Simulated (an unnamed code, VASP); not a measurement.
**KCl: VASP beside the unnamed code**

```xyz
2
Lattice="3.9233 0.0000 0.0000 0.0000 3.9233 0.0000 0.0000 0.0000 3.9233" Properties=species:S:1:pos:R:3 pbc="T T T"
K     0.0000    0.0000    0.0000
Cl    1.9617    1.9617    1.9617
```

Alike in both runs: task single point; functional PBE; k mesh 6 × 6 × 6; occupations gaussian, width 0.02 eV; no spin polarisation.

|  | VASP | unnamed code |
| --- | --- | --- |
| version | VASP 6.6.1 | unnamed code |
| potentials or method | VASP PAW PBE potentials, release 64 (K_sv, Cl), cutoff 500 eV | scalar-relativistic, plane waves, PAW |
| valence electrons in the cell | 16 | 16 |

|  | VASP | unnamed code | unnamed code less VASP |
| --- | --- | --- | --- |
| gap on the k mesh at the Fermi level (eV) | 4.54 | 4.54 | +0.001 |
| least direct gap on the mesh (eV) | 4.73 | 4.73 | +0.001 |
| pressure (GPa) | -1.1 | -1.1 | +0.01 |

The functional is the same, so the differences come from potentials, cutoffs and numerics.
